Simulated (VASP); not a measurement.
# PbS2 (P6_3/mmc) in VASP: notebook

PbS2 is run at these levels: PBE; tasks: single point.

Everything below comes from runs of VASP 6.6.1. Logs are shortened: lines on timing, memory, paths and dates and some standing lists are left out, and cuts for length are marked.

## Step 1: The cell of the first run

It takes space group P6_3/mmc (No. 194, hexagonal). The conventional cell has a = 3.819 Å, b = 3.819 Å, c = 10.951 Å, α = 90.00°, β = 90.00°, γ = 120.00°. Within 3.9 Å of Pb (site symmetry -6m2) lie 8 S at 2.78 to 3.78 Å and 6 Pb at 3.82 Å. Within 3.9 Å of S (site symmetry 3m) lie 4 Pb at 2.78 to 3.78 Å and 10 S at 3.04 to 3.82 Å.

## Step 2: Single point, PBE

INCAR

```
ALGO = Normal
EDIFF = 1E-6
ENCUT = 500
GGA = PE
GGA_COMPAT = F
ISIF = 2
ISMEAR = -1
LASPH = T
LCHARG = F
LREAL = F
LWAVE = F
NBANDS = 35
NELM = 120
PREC = Accurate
SIGMA = 0.02
```

KPOINTS

```
k-points
0
Gamma
  6 6 2
```

POSCAR

```
PbS2
1.0
    3.8193840431      0.0000000000      0.0000000000
   -1.9096920216      3.3076836081      0.0000000000
    0.0000000000      0.0000000000     10.9514481940
Pb S
2 4
Direct
    0.3333333333      0.6666666667      0.2500000000
    0.6666666667      0.3333333333      0.7500000000
    0.6666666667      0.3333333333      0.4045812481
    0.6666666667      0.3333333333      0.0954187519
    0.3333333333      0.6666666667      0.9045812481
    0.3333333333      0.6666666667      0.5954187519
```

Potentials or basis: VASP PAW PBE potentials, release 64 (Pb_d, S).

The run is started by

```bash
$ cat potpaw_PBE.64/Pb_d/POTCAR potpaw_PBE.64/S/POTCAR > POTCAR
$ mpirun -np 1 vasp_std > vasp.out
```

OUTCAR:

```text
EDIFF = 1E-6
   ENCUT = 500
   GGA = PE
   ISIF = 2
   ISMEAR = -1
   LASPH = T
   LREAL = F
   NELM = 120
   PREC = Accurate

 ion  position               nearest neighbor table
   1  0.333  0.667  0.250-   3 2.78   4 2.78   3 2.78   4 2.78   3 2.78   4 2.78
   2  0.667  0.333  0.750-   5 2.78   6 2.78   5 2.78   6 2.78   5 2.78   6 2.78
   3  0.667  0.333  0.405-   1 2.78   1 2.78   1 2.78
   4  0.667  0.333  0.095-   1 2.78   1 2.78   1 2.78
   5  0.333  0.667  0.905-   2 2.78   2 2.78   2 2.78
   6  0.333  0.667  0.595-   2 2.78   2 2.78   2 2.78

  LATTYP: Found a hexagonal cell.
 ALAT       =     3.8193840431
 C/A-ratio  =     2.8673335989

  Lattice vectors:

 A1 = (   3.8193840431,   0.0000000000,   0.0000000000)
 A2 = (  -1.9096920216,   3.3076836081,   0.0000000000)
 A3 = (   0.0000000000,   0.0000000000,  10.9514481940)

Analysis of symmetry for initial positions (statically):
=====================================================================
 Subroutine PRICEL returns:
 Original cell was already a primitive cell.

 Routine SETGRP: Setting up the symmetry group for a
 hexagonal supercell.

 Subroutine GETGRP returns: Found 24 space group operations
 (whereof 12 operations were pure point group operations)
 out of a pool of 24 trial point group operations.

The static configuration has the point symmetry D_3d.
 The point group associated with its full space group is D_6h.

Analysis of symmetry for dynamics (positions and initial velocities):
=====================================================================
 Subroutine PRICEL returns:
 Original cell was already a primitive cell.

 Routine SETGRP: Setting up the symmetry group for a
 hexagonal supercell.

 Subroutine GETGRP returns: Found 24 space group operations
 (whereof 12 operations were pure point group operations)
 out of a pool of 24 trial point group operations.

The dynamic configuration has the point symmetry D_3d.
 The point group associated with its full space group is D_6h.

 Subroutine INISYM returns: Found 24 space group operations
 (whereof 12 operations are pure point group operations),
 and found     1 'primitive' translations

----------------------------------------------------------------------------------------

                                     Primitive cell

  volume of cell :     138.3531

[... 84 lines left out ...]
   NELM   =    120;   NELMIN=  2; NELMDL= -5     # of ELM steps
   EDIFF  = 0.1E-05   stopping-criterion for ELM
   LREAL  =      F    real-space projection
   EDIFFG = 0.1E-04   stopping-criterion for IOM
   NSW    =      0    number of steps for IOM
   IBRION =     -1    ionic relax: 0-MD 1-quasi-New 2-CG
   NFREE  =      0    steps in history (QN), initial steepest desc. (CG)
   ISIF   =      2    stress and relaxation
   ISYM   =      2    0-nonsym 1-usesym 2-fastsym
   POTIM  = 0.5000    time-step for ionic-motion
   TEBEG  =    0.0;   TEEND  =   0.0 temperature during run
   PSTRESS=    0.0 pullay stress
   NELECT =      52.0000    total number of electrons
   NUPDOWN=      -1.0000    fix difference up-down
   EMIN   =  10.00;   EMAX   =-10.00  energy-range for DOS
   EFERMI =   0.00;   METHOD = LEGACY
   ISMEAR =    -1;   SIGMA  =   0.02  broadening in eV -4-tet -1-fermi 0-gaus
   EFERMI_NEDOS =   21; number of points for ismear=-14 and -15
   IALGO  =     38    algorithm
   IMIX   =      4    mixing-type and parameters
     AMIX     =   0.40;   BMIX     =  1.00
     AMIX_MAG =   1.60;   BMIX_MAG =  1.00
  volume/ion in A,a.u.               =      23.06       155.61
  Fermi-wavevector in a.u.,A,eV,Ry     =   1.181444  2.232605 18.991134  1.395809
  Thomas-Fermi vector in A             =   2.317717
   LORBIT       =      0    0 simple, 1 ext, 2 COOP (PROOUT), +10 PAW based schemes
   GGA     = PE    functional components
   LHFCALC =     F    Hartree Fock is set to
   AEXX    =    0.0000 exact exchange contribution
   IVDW    =     0    specifies the selected vdW correction
   LEPSILON=     F    determine dielectric tensor
   LRPA    =     F    only Hartree local field effects (RPA)
 non-spin polarized calculation
  energy-cutoff  :      500.00
  volume of cell :      138.35
 maximum number of plane-waves:      3528
 NGX is ok and might be reduce to    28
   NGX = 13   NGY = 13   NGZ = 39

 number of electron      52.0000000 magnetization

 Free energy of the ion-electron system (eV)
  ---------------------------------------------------
  ext. energy  EPLUGINS =         0.00000000
  ---------------------------------------------------
  free energy    TOTEN  =       -22.58939229 eV

  energy without entropy =      -22.58656901  energy(sigma->0) =      -22.58798065

 E-fermi :   5.4680     XC(G=0):  -9.9069

 val. band max:        5.4243552107   @ k =   0.5000   0.0000   0.0000
 cond. band min:       5.4776221047   @ k =   0.5000   0.0000   0.5000
 fundamental gap:      0.0532668939
 Fermi energy:         5.4679940901

 k-point     1 :       0.0000    0.0000    0.0000
  band No.  band energies     occupation
      1     -11.2233      2.00000
      2     -11.2233      2.00000
      3     -11.2232      2.00000
      4     -11.2232      2.00000
      5     -11.1540      2.00000
      6     -11.1508      2.00000
[... 521 lines left out ...]
     34      11.4117      0.00000
     35      13.5036      0.00000

------------------------ aborting loop because EDIFF is reached ----------------------------------------

  FORCE on cell =-STRESS in cart. coord.  units (eV):
  Direction    XX          YY          ZZ          XY          YZ          ZX
  --------------------------------------------------------------------------------------
  -------------------------------------------------------------------------------------
  Total        2.1646200      2.1646200      1.7625396     -0.0000000      0.0000000      0.0000000
  in kB       25.0670599     25.0670599     20.4108278     -0.0000000      0.0000000      0.0000000
  external PRESSURE =      23.5149825 kB  Pullay stress =       0.0000000 kB

 VOLUME and BASIS-vectors are now :
 -----------------------------------------------------------------------------
  energy-cutoff  :      500.00
  volume of cell :      138.35
      direct lattice vectors                 reciprocal lattice vectors
     3.819384043  0.000000000  0.000000000     0.261822322  0.151163188  0.000000000
    -1.909692022  3.307683608  0.000000000     0.000000000  0.302326377  0.000000000
     0.000000000  0.000000000 10.951448194     0.000000000  0.000000000  0.091312124

 POSITION                                       TOTAL-FORCE (eV/Angst)
 -----------------------------------------------------------------------------------
     -0.00000      2.20512      2.73786         0.000000      0.000000      0.000000
      1.90969      1.10256      8.21359        -0.000000      0.000000      0.000000
      1.90969      1.10256      4.43075        -0.000000     -0.000000      0.230880
      1.90969      1.10256      1.04497        -0.000000     -0.000000     -0.230880
     -0.00000      2.20512      9.90647         0.000000      0.000000      0.230880
     -0.00000      2.20512      6.52070         0.000000      0.000000     -0.230880
 -----------------------------------------------------------------------------------
    total drift:                                0.000000     -0.000000      0.000000

  FREE ENERGIE OF THE ION-ELECTRON SYSTEM (eV)
  ---------------------------------------------------
  free  energy   TOTEN  =       -22.5893922911 eV

  energy  without entropy=      -22.5865690134  energy(sigma->0) =      -22.58798065
```

OSZICAR:

```text
N       E                     dE             d eps       ncg     rms          rms(c)
DAV:   1     0.542237221955E+03    0.54224E+03   -0.23124E+04   980   0.149E+03
DAV:   2     0.464422997875E+02   -0.49579E+03   -0.47735E+03  1005   0.402E+02
DAV:   3    -0.197063880321E+02   -0.66149E+02   -0.64116E+02  1326   0.161E+02
DAV:   4    -0.231352573677E+02   -0.34289E+01   -0.33891E+01  1144   0.368E+01
DAV:   5    -0.232834398614E+02   -0.14818E+00   -0.14810E+00  1386   0.822E+00    0.103E+01
DAV:   6    -0.226068229344E+02    0.67662E+00   -0.98887E-01  1380   0.112E+01    0.657E+00
DAV:   7    -0.225952591618E+02    0.11564E-01   -0.50582E-01  1367   0.360E+00    0.156E+00
DAV:   8    -0.225890110469E+02    0.62481E-02   -0.66668E-02  1409   0.229E+00    0.494E-01
DAV:   9    -0.225892964814E+02   -0.28543E-03   -0.52170E-03  1056   0.375E-01    0.194E-01
DAV:  10    -0.225893075517E+02   -0.11070E-04   -0.11198E-03  1457   0.237E-01    0.107E-01
DAV:  11    -0.225893772409E+02   -0.69689E-04   -0.16080E-04  1213   0.862E-02    0.235E-02
DAV:  12    -0.225893921644E+02   -0.14923E-04   -0.21900E-05  1057   0.320E-02    0.160E-02
DAV:  13    -0.225893922911E+02   -0.12665E-06   -0.85717E-06  1187   0.296E-02
   1 F= -.22589392E+02 E0= -.22587981E+02  d E =-.282328E-02
```

stdout:

```text
POSCAR found type information on POSCAR PbS
 POSCAR found :  2 types and       6 ions
 scaLAPACK will be used
 LDA part: xc-table for (Slater+PW92), standard interpolation
 POSCAR, INCAR and KPOINTS ok, starting setup
 FFT: planning ... GRIDC
 FFT: planning ... GRID_SOFT
 FFT: planning ... GRID
 WAVECAR not read
 entering main loop
```

It took 77 s on 1 thread of Intel Xeon 8481C, shared host; peak memory 0.25 GiB.

What came out:

```
Free energy            : -22.5894 eV
Pressure               : 2.4 GPa
Largest force          : 0.231 eV/Å
Band gap on the k mesh : zero (bands 26 and 27 overlap by 0.54 eV)
```

Forces in eV/Å, atoms in the order of the input:
```
Pb   0.000  0.000  0.000
Pb   0.000  0.000  0.000
S    0.000  0.000  0.231
S    0.000  0.000 -0.231
S    0.000  0.000  0.231
S    0.000  0.000 -0.231
```

Levels at points of the mesh, in eV from the Fermi level:
| k point | band 22 | band 23 | band 24 | band 25 | band 26 | band 27 | band 28 | band 29 | band 30 | band 31 |
| --- | --- | --- | --- | --- | --- | --- | --- | --- | --- | --- |
| (0.00, 0.00, 0.00) | -1.17 | -0.90 | -0.90 | -0.74 | -0.35 | -0.35 | 1.17 | 3.85 | 4.37 | 4.37 |
| (0.50, 0.00, 0.00) | -1.98 | -1.94 | -1.49 | -1.13 | -0.36 | -0.04 | 0.68 | 2.37 | 3.63 | 3.76 |
| (0.00, 0.00, 0.50) | -1.55 | -0.56 | -0.56 | -0.56 | -0.56 | 0.41 | 0.41 | 4.12 | 4.12 | 4.60 |
| (0.50, 0.00, 0.50) | -2.71 | -1.28 | -1.28 | -0.95 | -0.95 | 0.01 | 0.01 | 3.15 | 3.15 | 4.45 |

Caveat: semilocal functionals underestimate gaps, and a narrow one can read as zero; spin-orbit coupling is left out, which moves the levels of the heavy elements.

## Step 3: Single point, PBE

INCAR

```
PREC = Accurate
ENCUT = 500
EDIFF = 1E-6
ISMEAR = 0
SIGMA = 0.05
LREAL = F
LASPH = T
NELM = 120
ALGO = Normal
ISIF = 2
LWAVE = F
LCHARG = F
GGA = PE
NBANDS = 35
GGA_COMPAT = F
```

KPOINTS

```
Automatic mesh
0
Gamma
  6 6 2
```

POSCAR is that of step 2.

Potentials or basis: VASP PAW PBE potentials, release 64 (Pb_d, S).

The run is started by

```bash
$ cat potpaw_PBE.64/Pb_d/POTCAR potpaw_PBE.64/S/POTCAR > POTCAR
$ mpirun -np 1 vasp_std > vasp.out
```

Run time: 86 s. Hardware: 1 thread of Intel Xeon (Emerald Rapids), shared host; peak memory 0.25 GiB.

It converged, with:

| Quantity | Value |
| --- | --- |
| Free energy | -22.5894 eV |
| Pressure | 2.4 GPa |
| Largest force | 0.231 eV/Å |
| Band gap on the k mesh | zero (bands 26 and 27 overlap by 0.54 eV) |

Forces in eV/Å, atoms in the order of the input:
```
Pb   0.000  0.000  0.000
Pb   0.000  0.000  0.000
S    0.000  0.000  0.231
S    0.000  0.000 -0.231
S    0.000  0.000  0.231
S    0.000  0.000 -0.231
```

Stress tensor (GPa, compression positive):
```
2.51 0.00 0.00
0.00 2.51 0.00
0.00 0.00 2.04
```

Levels at points of the mesh, in eV from the Fermi level:
```csv
k point,band 24,band 25,band 26,band 27,band 28,band 29
"(0.00, 0.00, 0.00)",-0.90,-0.74,-0.35,-0.35,1.17,3.85
"(0.50, 0.00, 0.00)",-1.49,-1.13,-0.36,-0.04,0.68,2.37
"(0.00, 0.00, 0.50)",-0.56,-0.56,-0.56,0.41,0.41,4.12
"(0.50, 0.00, 0.50)",-1.28,-0.95,-0.95,0.01,0.01,3.15
```

Caveat: semilocal functionals underestimate gaps, and a narrow one can read as zero; spin-orbit coupling is left out, which moves the levels of the heavy elements.

## Step 4: Single point, PBE

INCAR

```
SYSTEM = PbS2
PREC = Accurate
ENCUT = 500
EDIFF = 1E-6
ISMEAR = -1
SIGMA = 0.2
LREAL = .False.
LASPH = .True.
NELM = 120
ALGO = Normal
ISIF = 2
LWAVE = .False.
LCHARG = .True.
GGA = PE
LELF = .True.
LVHAR = .True.
NBANDS = 35
GGA_COMPAT = .False.
```

KPOINTS

```
regular mesh
0
Gamma
  6 6 2
  0 0 0
```

POSCAR is that of step 3.

The run is started by

```bash
$ cat potpaw_PBE.64/Pb_d/POTCAR potpaw_PBE.64/S/POTCAR > POTCAR
$ mpirun -np 1 vasp_std > vasp.out
```

Run time: 2.1 min. Hardware: 1 thread of Intel Xeon (Emerald Rapids), shared host; peak memory 0.25 GiB.

It converged, with:

```yaml
Free_energy: -22.7554 eV
Pressure: 2.9 GPa
Largest_force: 0.265 eV/Å
Band_gap_on_the_k_mesh: zero (bands 26 and 27 overlap by 0.55 eV)
```

Forces on the atoms (eV/Å):
```
Pb   0.000  0.000  0.000
Pb   0.000  0.000  0.000
S    0.000  0.000  0.265
S    0.000  0.000 -0.265
S    0.000  0.000  0.265
S    0.000  0.000 -0.265
```

Stress tensor (GPa, compression positive):
```
2.96 0.00 0.00
0.00 2.96 0.00
0.00 0.00 2.70
```

Levels at points of the mesh, in eV from the Fermi level:
| k point | band 22 | band 23 | band 24 | band 25 | band 26 | band 27 | band 28 | band 29 | band 30 | band 31 |
| --- | --- | --- | --- | --- | --- | --- | --- | --- | --- | --- |
| (0.00, 0.00, 0.00) | -1.10 | -0.84 | -0.84 | -0.66 | -0.29 | -0.29 | 1.25 | 3.92 | 4.44 | 4.44 |
| (0.50, 0.00, 0.00) | -1.91 | -1.88 | -1.42 | -1.06 | -0.30 | 0.03 | 0.74 | 2.44 | 3.70 | 3.83 |
| (0.00, 0.00, 0.50) | -1.49 | -0.50 | -0.50 | -0.50 | -0.50 | 0.49 | 0.49 | 4.19 | 4.19 | 4.67 |
| (0.50, 0.00, 0.50) | -2.64 | -1.21 | -1.21 | -0.89 | -0.89 | 0.08 | 0.08 | 3.22 | 3.22 | 4.51 |

Caveat: semilocal functionals underestimate gaps, and a narrow one can read as zero; spin-orbit coupling is left out, which moves the levels of the heavy elements.

## Step 5: Overview

```tsv
smearing	gap on the mesh (eV)	pressure (GPa)	largest force (eV/Å)
fermi-dirac 0.02 eV	none	2.4	0.23
gaussian 0.05 eV	none	2.4	0.23
fermi-dirac 0.2 eV	none	2.9	0.26
```

Alike in all rows: task single point; level PBE; potentials or basis VASP PAW PBE potentials, release 64 (Pb_d, S); no spin polarisation; cell as given; k mesh 6 × 6 × 2; cutoff (eV) 500.

Caveats: semilocal functionals underestimate gaps, and a narrow one can read as zero; spin-orbit coupling is left out, which moves the levels of the heavy elements.

Absolute energies hang on the potentials; compare differences alone.

The gap in the log of VASP goes by the Fermi energy; the results here count the filled bands.